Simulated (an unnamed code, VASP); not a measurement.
Two plane-wave programs on EuAgSeF

Contents of INCAR:

```
  PREC = Accurate
  ENCUT = 600
  EDIFF = 1E-6
  ISMEAR = -1
  SIGMA = 0.02
  LREAL = F
  LASPH = T
  NELM = 200
  ALGO = Normal
  ISIF = 2
  LWAVE = F
  LCHARG = F
  ISPIN = 2
  MAGMOM = 7 7 0 0 0 0 0 0
  LORBIT = 11
  LMAXMIX = 6
  GGA = CA
  NBANDS = 55
  ISYM = 0
  GGA_COMPAT = F
  KPAR = 4
```

The input KPOINTS:

```
Automatic mesh
0
Gamma
  5 5 3
```

File POSCAR:

```
EuAgSeF
1.0
    4.1542700000      0.0000000000      0.0000000000
    0.0000000000      4.1542700000      0.0000000000
    0.0000000000      0.0000000000      9.2183000000
Eu Ag Se F
2 2 2 2
Direct
    0.5000000000      0.0000000000      0.3475800000
    0.0000000000      0.5000000000      0.6524200000
    0.0000000000      0.0000000000      0.0000000000
    0.5000000000      0.5000000000      0.0000000000
    0.0000000000      0.5000000000      0.1968000000
    0.5000000000      0.0000000000      0.8032000000
    0.0000000000      0.0000000000      0.5000000000
    0.5000000000      0.5000000000      0.5000000000
```

Input for the unnamed code:

```yaml
crystal:
  lattice:
    - [4.15427, 0.0, 0.0]
    - [0.0, 4.15427, 0.0]
    - [0.0, 0.0, 9.2183]
  atoms:
    - { symbol: Eu, position: [0.5, 0.0, 0.34758], spin: 7.0 }
    - { symbol: Eu, position: [0.0, 0.5, 0.65242], spin: 7.0 }
    - { symbol: Ag, position: [0.0, 0.0, 0.0] }
    - { symbol: Ag, position: [0.5, 0.5, 0.0] }
    - { symbol: Se, position: [0.0, 0.5, 0.1968] }
    - { symbol: Se, position: [0.5, 0.0, 0.8032] }
    - { symbol: F, position: [0.0, 0.0, 0.5] }
    - { symbol: F, position: [0.5, 0.5, 0.5] }
  symmetry: { detect: false, time_reversal: true }
magnetization:
  spin_polarized: true
hamiltonian:
  xc: lda
  pseudopotentials: { kind: paw }
basis:
  ecutwfc: 420
kpoints:
  mp_grid: { grid: [5, 5, 3] }
scf:
  occupations: { method: fermi_dirac, width: 0.02 }
  lower_state_search: "off"
output:
  forces: true
  stress: true
```

Alike in both runs: task single point; functional LDA; k mesh 5 × 5 × 3; occupations fermi-dirac, width 0.02 eV; collinear spin.

```csv
,VASP,unnamed code
version,VASP 6.6.1,unnamed code
potentials or method,"VASP PAW PBE potentials, release 64 (Eu, Ag, Se, F)","PAW, plane waves, scalar-relativistic"
plane-wave cutoff (eV),600,420
valence electrons in the cell,82,118
```

The unnamed code gave:

```
pressure (GPa)                                                : -6.0
traceless stress, the component that is largest in VASP (GPa) : 0.76
rms of the force components (eV/Å)                            : 0.044
net moment per atom (μB)                                      : 1.74
size of the moment on the site where the two differ most (μB) : 6.66
```

Estimate VASP's values.

pressure (GPa): -5.9; traceless stress, the component that is largest in VASP (GPa): 0.79; rms of the force components (eV/Å): 0.054; net moment per atom (μB): 1.74; size of the moment on the site where the two differ most (μB): 6.63.

VASP's potentials were made for PBE, not for LDA. LDA's correlation is that of Perdew and Zunger in VASP and of Perdew and Wang (1992) in the unnamed code. Site moments also hang on the region over which each program counts them. Atom by atom the forces differ by 0.016 eV/Å (rms over components). VASP's potentials hold 82 valence electrons a cell and the unnamed code's 118, so a difference there can come from the potentials and not from the codes.

Spin-orbit coupling is off throughout.

Cost of the runs:

|  | unnamed code | VASP |
| --- | --- | --- |
| wall time | 118 s | not given |
| run on | 2 threads | 4 cores (one MPI rank each) |
| processor | Intel Xeon Platinum 8375C (Ice Lake) | Intel Xeon Platinum 8375C (Ice Lake) |
| launch command | `dft run input.yaml --threads 2 --pin off --max-ram 5120MiB --backend cpu --events-out ev --progress --plain --runs-dir out` | `mpirun -np 4 vasp_std > vasp.out` |

Each run was timed once on a host shared with other jobs, which can slow it. A run may also have computed things that aren't shown. The unnamed code was a development build. These times show the scale of the cost.
